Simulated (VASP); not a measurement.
Here is a VASP 6.6.1 calculation.

File INCAR:

```
SYSTEM = H4C
ALGO = Normal ; EDIFF = 1E-6
EDIFFG = -0.3 ; ENCUT = 520
GGA = PE ; IBRION = 2
ISIF = 2 ; ISMEAR = -1
IVDW = 12 ; LASPH = .TRUE.
LCHARG = .FALSE. ; LREAL = Auto
LWAVE = .FALSE. ; NELM = 60
NSW = 35 ; PREC = Accurate
SIGMA = 0.02
```

The input KPOINTS:

```
k-points
0
G
  1 1 1
  0 0 0
```

The input POSCAR:

```
H4C
1.0
    7.9581140000      0.0000000000      0.0000000000
    0.0000000000      7.9581140000      0.0000000000
    0.0000000000      0.0000000000      7.9581140000
C H
8 32
Direct
    0.8883609000      0.0223159000      0.1993914000
    0.1437420000      0.9297261000      0.8816758000
    0.4751186000      0.0356099000      0.5986837000
    0.5497540000      0.5902163000      0.6408116000
    0.3128307000      0.5494436000      0.0243740000
    0.1131539000      0.5535286000      0.6083558000
    0.7350180000      0.5082964000      0.2844991000
    0.2058094000      0.0987829000      0.3550505000
    0.9732536000      0.0763181000      0.1065182000
    0.7730051000     -0.0181452000      0.1377118000
    0.8587584000      0.1164238000      0.2943432000
    0.9484264000     -0.0853330000      0.2589924000
    0.1152843000      0.9394844000      1.0152549000
    0.0974109000      0.8101193000      0.8337582000
    0.2792302000      0.9368822000      0.8632325000
    0.0830423000      1.0324183000      0.8144575000
    0.4983427000      0.1632371000      0.6425056000
    0.5776609000     -0.0457859000      0.6387866000
    0.4671674000      0.0350246000      0.4619910000
    0.3573034000     -0.0100364000      0.6514514000
    0.6383371000      0.6850406000      0.6845129000
    0.4686825000      0.5522901000      0.7444334000
    0.6186279000      0.4813024000      0.5945234000
    0.4733684000      0.6422319000      0.5397767000
    0.3288470000      0.6781854000      0.0681629000
    0.2306460000      0.4818234000      0.1105228000
    0.4347911000      0.4873943000      0.0194757000
    0.2570388000      0.5503713000     -0.1006654000
    0.1918261000      0.6331876000      0.6871822000
    0.0345907000      0.4742137000      0.6876364000
    0.1925867000      0.4747390000      0.5294187000
    0.0336123000      0.6319743000      0.5291861000
    0.7235132000      0.3869636000      0.3469045000
    0.7142323000      0.6085404000      0.3754250000
    0.6418193000      0.5172528000      0.1845880000
    0.8605071000      0.5204286000      0.2310788000
    0.2997595000      0.1961769000      0.3759367000
    0.2477780000     -0.0181943000      0.4125259000
    0.1887078000      0.0799657000      0.2205072000
    0.0869924000      0.1371832000      0.4112321000
```

Potentials or basis: VASP PAW PBE potentials, release 64 (C, H).

Launch:

```sh
$ cat potpaw_PBE.64/C/POTCAR potpaw_PBE.64/H/POTCAR > POTCAR
$ mpirun -np 1 vasp_gam > vasp.out
```

What does it give for the band gap on the k mesh?

7.22 eV.

Predict the dispersion energy per atom.

-0.026 eV.

What does it give for the energy gained by relaxing?

23.4 meV/atom.

Forces on the atoms (eV/Å):
```
C   -0.064  0.223  0.008
C    0.041 -0.062 -0.048
C    0.069  0.081 -0.116
C    0.090 -0.037 -0.016
C   -0.030 -0.034  0.047
C   -0.007 -0.013 -0.037
C    0.065  0.027 -0.053
C    0.008  0.017  0.073
H   -0.109 -0.057  0.065
H    0.037 -0.032  0.003
H    0.054 -0.100 -0.136
H   -0.030 -0.073 -0.004
H   -0.007 -0.007  0.017
H   -0.027  0.128  0.051
H   -0.109  0.032  0.042
H    0.029 -0.015 -0.010
H   -0.063 -0.196 -0.017
H   -0.054  0.082 -0.045
H    0.005 -0.004  0.173
H    0.136  0.100  0.038
H   -0.042 -0.083 -0.019
H    0.032  0.020 -0.011
H   -0.036  0.089  0.052
H    0.051 -0.013  0.046
H    0.015 -0.043 -0.006
H    0.013  0.007  0.002
H   -0.053 -0.010  0.013
H   -0.028 -0.011  0.061
H   -0.016 -0.023 -0.073
H   -0.011 -0.007 -0.044
H   -0.031 -0.003  0.019
H    0.004 -0.020  0.025
H    0.005  0.006 -0.015
H    0.025 -0.011 -0.050
H    0.021 -0.003  0.028
H   -0.021 -0.003  0.027
H   -0.092  0.015 -0.057
H   -0.056  0.028 -0.041
H    0.062  0.027  0.000
H    0.125 -0.022  0.007
```

Caveat: the k points lie up to 0.79 Å⁻¹ apart; the relaxation stopped at a loose force limit of 0.3 eV/Å, so its end isn't a converged minimum.

Timing: the PBE+D3(BJ) relaxation behind this (40 atoms in its input) needed 9.4 min of wall time on one MPI rank of Intel Xeon Platinum 8488C (Sapphire Rapids). The host was shared, so the time is rough.
